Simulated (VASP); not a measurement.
# Au (Fm-3m) in VASP: relaxation of volume and atoms at fixed shape with PBE

Aim: the relaxation of volume and atoms at fixed shape of Au with PBE.

Everything below comes from runs of VASP 6.6.1. Logs are shortened: lines on timing, memory, paths and dates and some standing lists are left out, and cuts for length are marked.

## Step 1: The cell of the first run

The structure is cubic, space group Fm-3m (No. 225). The conventional cell has a = 4.070 Å, b = 4.070 Å, c = 4.070 Å, α = 90.00°, β = 90.00°, γ = 90.00°. Within 3.8 Å of Au (site symmetry m-3m) lie 12 Au at 2.88 Å.

## Step 2: Relaxation of volume and atoms at fixed shape, PBE

Input file INCAR:

```
ALGO = Normal ; EDIFF = 1E-7
EDIFFG = -0.01 ; ENCUT = 500
GGA = PE ; GGA_COMPAT = F
IBRION = 2 ; ISIF = 8
ISMEAR = -1 ; LASPH = T
LCHARG = F ; LREAL = F
LWAVE = F ; NELM = 120
NELMIN = 4 ; NSW = 60
PREC = Accurate ; SIGMA = 0.05
```

Input file KPOINTS:

```
k-points
0
Gamma
  9 9 9
```

Input file POSCAR:

```
Au
1.0
    0.0000000000      2.0350000000      2.0350000000
    2.0350000000      0.0000000000      2.0350000000
    2.0350000000      2.0350000000      0.0000000000
Au
1
Direct
    0.0000000000      0.0000000000      0.0000000000
```

Potentials or basis: VASP PAW PBE potentials, release 64 (Au).

Run with:

```sh
> cat potpaw_PBE.64/Au/POTCAR > POTCAR
> mpirun -np 1 vasp_std > vasp.out
```

OUTCAR:

```text
EDIFF = 1E-7
   EDIFFG = -0.01
   ENCUT = 500
   GGA = PE
   IBRION = 2
   ISIF = 8
   ISMEAR = -1
   LASPH = T
   LREAL = F
   NELM = 120
   NELMIN = 4
   NSW = 60
   PREC = Accurate

 ion  position               nearest neighbor table
   1  0.000  0.000  0.000-

  LATTYP: Found a face centered cubic cell.
 ALAT       =     4.0700000000

  Lattice vectors:

 A1 = (   0.0000000000,   2.0350000000,   2.0350000000)
 A2 = (   2.0350000000,   0.0000000000,   2.0350000000)
 A3 = (   2.0350000000,   2.0350000000,   0.0000000000)

Analysis of symmetry for initial positions (statically):
=====================================================================
 Subroutine PRICEL returns:
 Original cell was already a primitive cell.

 Routine SETGRP: Setting up the symmetry group for a
 face centered cubic supercell.

 Subroutine GETGRP returns: Found 48 space group operations
 (whereof 48 operations were pure point group operations)
 out of a pool of 48 trial point group operations.

The static configuration has the point symmetry O_h .

Analysis of symmetry for dynamics (positions and initial velocities):
=====================================================================
 Subroutine PRICEL returns:
 Original cell was already a primitive cell.

 Routine SETGRP: Setting up the symmetry group for a
 face centered cubic supercell.

 Subroutine GETGRP returns: Found 48 space group operations
 (whereof 48 operations were pure point group operations)
 out of a pool of 48 trial point group operations.

The dynamic configuration has the point symmetry O_h .

 Subroutine INISYM returns: Found 48 space group operations
 (whereof 48 operations are pure point group operations),
 and found     1 'primitive' translations

----------------------------------------------------------------------------------------

                                     Primitive cell

  volume of cell :      16.8548

  direct lattice vectors                    reciprocal lattice vectors
     0.000000000  2.035000000  2.035000000    -0.245700246  0.245700246  0.245700246
     2.035000000  0.000000000  2.035000000     0.245700246 -0.245700246  0.245700246
     2.035000000  2.035000000  0.000000000     0.245700246  0.245700246 -0.245700246

  length of vectors
     2.877924599  2.877924599  2.877924599     0.425565309  0.425565309  0.425565309

  position of ions in fractional coordinates (direct lattice)
     0.000000000  0.000000000  0.000000000

  ion indices of the primitive-cell ions
   primitive index   ion index
                 1           1

----------------------------------------------------------------------------------------

 KPOINTS: k-points

Automatic generation of k-mesh.
 Grid dimensions read from file:
 generate k-points for:    9    9    9

 Generating k-lattice:

  Cartesian coordinates                     Fractional coordinates (reciprocal lattice)
    -0.027300027  0.027300027  0.027300027     0.111111111  0.000000000  0.000000000
     0.027300027 -0.027300027  0.027300027     0.000000000  0.111111111  0.000000000
     0.027300027  0.027300027 -0.027300027     0.000000000  0.000000000  0.111111111

  Length of vectors
     0.047285034  0.047285034  0.047285034

  Shift w.r.t. Gamma in fractional coordinates (k-lattice)
     0.000000000  0.000000000  0.000000000

 Subroutine IBZKPT returns following result:
 ===========================================

 Found     35 irreducible k-points:

 Following reciprocal coordinates:
            Coordinates               Weight
  0.000000  0.000000  0.000000      1.000000
  0.111111  0.000000  0.000000      8.000000
  0.222222  0.000000  0.000000      8.000000
  0.333333  0.000000  0.000000      8.000000
  0.444444  0.000000  0.000000      8.000000
  0.111111  0.111111  0.000000      6.000000
[... 16 lines left out ...]
 -0.333333  0.333333  0.000000     12.000000
  0.444444  0.444444  0.000000      6.000000
 [... further k-points ...]
   k-points           NKPTS =     35   k-points in BZ     NKDIM =     35   number of bands    NBANDS=      9
   number of dos      NEDOS =    301   number of ions     NIONS =      1
   total plane-waves  NPLWV =  13824
   dimension x,y,z NGX =    24 NGY =   24 NGZ =   24
   dimension x,y,z NGXF=    48 NGYF=   48 NGZF=   48
   ions per type =               1
   NGX,Y,Z   is equivalent  to a cutoff of  13.86, 13.86, 13.86 a.u.
   NGXF,Y,Z  is equivalent  to a cutoff of  27.73, 27.73, 27.73 a.u.
 SYSTEM =  unknown system
   PREC   = accura    normal or accurate (medium, high low for compatibility)
   ISTART =      0    job   : 0-new  1-cont  2-samecut
   ICHARG =      2    charge: 1-file 2-atom 10-const
   ISPIN  =      1    spin polarized calculation?
   LNONCOLLINEAR =      F non collinear calculations
   LSORBIT =      F    spin-orbit coupling
   LASPH  =      T    aspherical Exc in radial PAW
   ENCUT  =  500.0 eV  36.75 Ry    6.06 a.u.   5.25  5.25  5.25*2*pi/ulx,y,z
   NELM   =    120;   NELMIN=  4; NELMDL= -5     # of ELM steps
   EDIFF  = 0.1E-06   stopping-criterion for ELM
   LREAL  =      F    real-space projection
   EDIFFG = -.1E-01   stopping-criterion for IOM
   NSW    =     60    number of steps for IOM
   IBRION =      2    ionic relax: 0-MD 1-quasi-New 2-CG
   NFREE  =      1    steps in history (QN), initial steepest desc. (CG)
   ISIF   =      8    stress and relaxation
   ISYM   =      2    0-nonsym 1-usesym 2-fastsym
   POTIM  = 0.5000    time-step for ionic-motion
   TEBEG  =    0.0;   TEEND  =   0.0 temperature during run
   PSTRESS=    0.0 pullay stress
   NELECT =      11.0000    total number of electrons
   NUPDOWN=      -1.0000    fix difference up-down
   EMIN   =  10.00;   EMAX   =-10.00  energy-range for DOS
   EFERMI =   0.00;   METHOD = LEGACY
   ISMEAR =    -1;   SIGMA  =   0.05  broadening in eV -4-tet -1-fermi 0-gaus
   EFERMI_NEDOS =   21; number of points for ismear=-14 and -15
   IALGO  =     38    algorithm
   IMIX   =      4    mixing-type and parameters
     AMIX     =   0.40;   BMIX     =  1.00
     AMIX_MAG =   1.60;   BMIX_MAG =  1.00
  volume/ion in A,a.u.               =      16.85       113.74
  Fermi-wavevector in a.u.,A,eV,Ry     =   1.420032  2.683470 27.436005  2.016489
  Thomas-Fermi vector in A             =   2.540990
   LORBIT       =      0    0 simple, 1 ext, 2 COOP (PROOUT), +10 PAW based schemes
   GGA     = PE    functional components
   LHFCALC =     F    Hartree Fock is set to
   AEXX    =    0.0000 exact exchange contribution
   IVDW    =     0    specifies the selected vdW correction
   LEPSILON=     F    determine dielectric tensor
   LRPA    =     F    only Hartree local field effects (RPA)
 conjugate gradient relaxation of ions
 non-spin polarized calculation
  energy-cutoff  :      500.00
  volume of cell :       16.85
 maximum number of plane-waves:       440
 NGX is ok and might be reduce to    24

--------------------------------------- Ionic step        1  -------------------------------------------

 number of electron      10.9999999 magnetization

 Free energy of the ion-electron system (eV)
  ---------------------------------------------------
  ext. energy  EPLUGINS =         0.00000000
  ---------------------------------------------------
  free energy    TOTEN  =        -3.21185456 eV

  energy without entropy =       -3.21136932  energy(sigma->0) =       -3.21161194

------------------------ aborting loop because EDIFF is reached ----------------------------------------

  FORCE on cell =-STRESS in cart. coord.  units (eV):
  Direction    XX          YY          ZZ          XY          YZ          ZX
  --------------------------------------------------------------------------------------
  -------------------------------------------------------------------------------------
  Total        1.0986995      1.0986995      1.0986995     -0.0000000      0.0000000      0.0000000
  in kB      104.4398627    104.4398627    104.4398627     -0.0000000      0.0000000      0.0000000
  external PRESSURE =     104.4398627 kB  Pullay stress =       0.0000000 kB

 VOLUME and BASIS-vectors are now :
 -----------------------------------------------------------------------------
  energy-cutoff  :      500.00
  volume of cell :       16.85
      direct lattice vectors                 reciprocal lattice vectors
     0.000000000  2.035000000  2.035000000    -0.245700246  0.245700246  0.245700246
     2.035000000  0.000000000  2.035000000     0.245700246 -0.245700246  0.245700246
     2.035000000  2.035000000  0.000000000     0.245700246  0.245700246 -0.245700246
[... 71 lines left out ...]
 POSITION                                       TOTAL-FORCE (eV/Angst)
 -----------------------------------------------------------------------------------
      0.00000      0.00000      0.00000        -0.000000      0.000000      0.000000
 -----------------------------------------------------------------------------------
    total drift:                               -0.000000      0.000000     -0.000000

  FREE ENERGIE OF THE ION-ELECTRON SYSTEM (eV)
  ---------------------------------------------------
  free  energy   TOTEN  =        -3.2443281302 eV

  energy  without entropy=       -3.2438338156  energy(sigma->0) =       -3.24408097

--------------------------------------- Ionic step        4  -------------------------------------------

 number of electron      11.0000002 magnetization

 Free energy of the ion-electron system (eV)
  ---------------------------------------------------
  ext. energy  EPLUGINS =         0.00000000
  ---------------------------------------------------
  free energy    TOTEN  =        -3.24434580 eV

  energy without entropy =       -3.24385295  energy(sigma->0) =       -3.24409938

 E-fermi :   8.8062     XC(G=0): -12.4130

 val. band max:        8.2988739565   @ k =   0.4444   0.3333   0.0000
 cond. band min:       8.8623267165   @ k =   0.4444   0.4444   0.0000
 fundamental gap:      0.5634527601
 Fermi energy:         8.8062196249

 k-point     1 :       0.0000    0.0000    0.0000
  band No.  band energies     occupation
      1      -0.6795      2.00000
      2       4.2251      2.00000
      3       4.2251      2.00000
      4       4.2251      2.00000
      5       5.6082      2.00000
      6       5.6082      2.00000
      7      23.2304      0.00000
      8      26.9356      0.00000
      9      26.9356      0.00000

 k-point     2 :       0.1111    0.0000    0.0000
  band No.  band energies     occupation
      1      -0.2750      2.00000
      2       4.1122      2.00000
      3       4.3498      2.00000
      4       4.3498      2.00000
      5       5.5621      2.00000
      6       5.5621      2.00000
      7      23.5586      0.00000
      8      24.7663      0.00000
      9      27.3614      0.00000
[... 253 lines left out ...]
 k-point    24 :       0.4444    0.4444    0.0000
  band No.  band energies     occupation
      1       2.0891      2.00000
      2       2.3833      2.00000
      3       6.6287      2.00000
      4       6.8758      2.00000
      5       6.8758      2.00000
      6       8.8623      0.49123
      7      15.2125      0.00000
      8      18.7933      0.00000
      9      18.7933      0.00000

 [... further k-points ...]

------------------------ aborting loop because EDIFF is reached ----------------------------------------

  FORCE on cell =-STRESS in cart. coord.  units (eV):
  Direction    XX          YY          ZZ          XY          YZ          ZX
  --------------------------------------------------------------------------------------
  -------------------------------------------------------------------------------------
  Total       -0.0037183     -0.0037183     -0.0037183     -0.0000000     -0.0000000      0.0000000
  in kB       -0.3322580     -0.3322580     -0.3322580     -0.0000000     -0.0000000      0.0000000
  external PRESSURE =      -0.3322580 kB  Pullay stress =       0.0000000 kB

 VOLUME and BASIS-vectors are now :
 -----------------------------------------------------------------------------
  energy-cutoff  :      500.00
  volume of cell :       17.93
      direct lattice vectors                 reciprocal lattice vectors
     0.000000000  2.077389691  2.077389691    -0.240686667  0.240686667  0.240686667
     2.077389691  0.000000000  2.077389691     0.240686667 -0.240686667  0.240686667
     2.077389691  2.077389691  0.000000000     0.240686667  0.240686667 -0.240686667

 POSITION                                       TOTAL-FORCE (eV/Angst)
 -----------------------------------------------------------------------------------
      0.00000      0.00000      0.00000        -0.000000      0.000000     -0.000000
 -----------------------------------------------------------------------------------
    total drift:                                0.000000     -0.000000     -0.000000

  FREE ENERGIE OF THE ION-ELECTRON SYSTEM (eV)
  ---------------------------------------------------
  free  energy   TOTEN  =        -3.2443458038 eV

  energy  without entropy=       -3.2438529538  energy(sigma->0) =       -3.24409938

 reached required accuracy - stopping structural energy minimisation
```

Wall time 16 s (1 thread of Intel Xeon 8481C, shared host); peak memory 0.14 GiB.

What came out:

```yaml
Free_energy: -3.2443 eV
Relaxed_volume: 17.93 Å³/atom
Relaxed_cell: a = 2.938 Å, b = 2.938 Å, c = 2.938 Å, α = 60.00°, β = 60.00°, γ = 60.00°
Space_group_after_relaxing_to_0.1_Å: Fm-3m (No. 225)
Energy_gained_by_relaxing: 32.5 meV/atom
Ionic_steps: 4
Pressure_after_relaxing: 0.0 GPa
Band_gap_on_the_k_mesh: zero (an odd number of electrons rules out a gap without spin polarisation)
```

Step by step:
```tsv
step	energy change (eV)	largest force (eV/Å)	pressure (GPa)	volume (Å³)
1	0.0000	0.0000	10.44	16.85
2	0.0281	0.0000	-9.90	19.68
3	-0.0325	0.0000	-0.20	17.95
4	-0.0325	0.0000	-0.03	17.93
```

Final structure:
```cif
data_structure
_symmetry_space_group_name_H-M 'P 1'
_symmetry_Int_Tables_number 1
_cell_length_a 2.9379
_cell_length_b 2.9379
_cell_length_c 2.9379
_cell_angle_alpha 60.000
_cell_angle_beta 60.000
_cell_angle_gamma 60.000
_cell_volume 17.93
loop_
_atom_site_label
_atom_site_type_symbol
_atom_site_fract_x
_atom_site_fract_y
_atom_site_fract_z
_atom_site_occupancy
Au1 Au 0.00000 0.00000 0.00000 1
```

Caveat: spin-orbit coupling is left out, which moves the levels of the heavy elements. PBE usually gives volumes a little too large and moduli too small.

The gap in the log of VASP goes by the Fermi energy; the results here count the filled bands.